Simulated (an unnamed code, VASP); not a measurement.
## KF: VASP beside the unnamed code

The input POSCAR:

```
KF
1.0
    4.4401521950      0.0000000000      0.0000000000
   -2.2200760975      3.8452845975      0.0000000000
    0.0000000000      0.0000000000      5.2961418054
K F
2 2
Direct
    0.3333333333      0.6666666667     -0.0625000000
    0.6666666667      0.3333333333      0.4375000000
    0.3333333333      0.6666666667      0.4375000000
    0.6666666667      0.3333333333      0.9375000000
```

INCAR.step1

```
SYSTEM = KF
PREC = Accurate
ENCUT = 520
ISMEAR = 0
SIGMA = 0.01
LREAL = .False.
LASPH = .True.
NELM = 100
NBANDS = 24
GGA = PE
ALGO = Normal
EDIFF = 1E-4
LWAVE = .True.
LCHARG = .False.
```

File INCAR.step2:

```
SYSTEM = KF
PREC = Accurate
ENCUT = 520
EDIFF = 1E-6
ISMEAR = 0
SIGMA = 0.01
LREAL = .False.
LASPH = .True.
NELM = 100
ALGO = Normal
ISIF = 2
LWAVE = .False.
LCHARG = .True.
METAGGA = R2SCAN
LMIXTAU = .True.
LELF = .True.
LVHAR = .True.
NBANDS = 24
ISTART = 1
```

File KPOINTS:

```
Automatic mesh
0
Gamma
  6 6 6
  0 0 0
```

Input for the unnamed code:

```yaml
crystal:
  lattice:
    - [4.440152195, 0.0, 0.0]
    - [-2.2200760975, 3.8452845975, 0.0]
    - [0.0, 0.0, 5.2961418054]
  atoms:
    - { symbol: K, position: [0.3333333333, 0.6666666667, -0.0625] }
    - { symbol: K, position: [0.6666666667, 0.3333333333, 0.4375] }
    - { symbol: F, position: [0.3333333333, 0.6666666667, 0.4375] }
    - { symbol: F, position: [0.6666666667, 0.3333333333, 0.9375] }
kpoints:
  mp_grid: { grid: [6, 6, 6] }
  band_path:
    path:
      - [0.0, 0.0, 0.0]
      - [0.5, 0.0, 0.0]
      - [0.3333333333, 0.3333333333, 0.0]
      - [0.0, 0.0, 0.5]
      - [0.5, 0.0, 0.5]
      - [0.3333333333, 0.3333333333, 0.5]
    npoints: 1
hamiltonian:
  xc: r2scan
scf:
  occupations: { method: fixed }
  n_extra_bands: 5
output:
  forces: true
  stress: true
  eigenvalues: true
```

Change from the starting cell: epitaxial_xy strain -1.0%.

Alike in both runs: task single point; functional r2SCAN; k mesh 6 × 6 × 6; no spin polarisation.

|  | VASP | unnamed code |
| --- | --- | --- |
| version | VASP 6.6.1 | unnamed code |
| potentials or method | VASP PAW PBE potentials, release 64 (K_sv, F) | plane waves, PAW |
| plane-wave cutoff (eV) | 520 | 500 |
| occupations | gaussian, width 0.01 eV | fixed |
| valence electrons in the cell | 32 | 32 |

|  | VASP | unnamed code | unnamed code less VASP |
| --- | --- | --- | --- |
| gap on the k mesh at the Fermi level (eV) | 6.02 | 6.02 | +0.007 |
| pressure (GPa) | 0.4 | 0.4 | +0.01 |
| traceless stress, the component that is largest in VASP (GPa) | -0.47 | -0.46 | +0.012 |

VASP's potentials were made for PBE, not for r2SCAN.

How long it took:

|  | VASP | unnamed code |
| --- | --- | --- |
| wall time | not given | 3.2 s |
| run on | 1 core | 4 threads |
| processor | Intel Xeon Platinum 8488C (Sapphire Rapids) | Arm Neoverse V1 |
| launch command | `mpirun -np 1 vasp_std > vasp.out` | `dft run input.yaml --threads 4 --pin off --max-ram 4608MiB --backend cpu --events-out ev --progress --plain --runs-dir out` |

Each time is that of a single run on a host shared with other jobs, which can slow it. A time includes anything else that the run computed. The unnamed code was a development build.
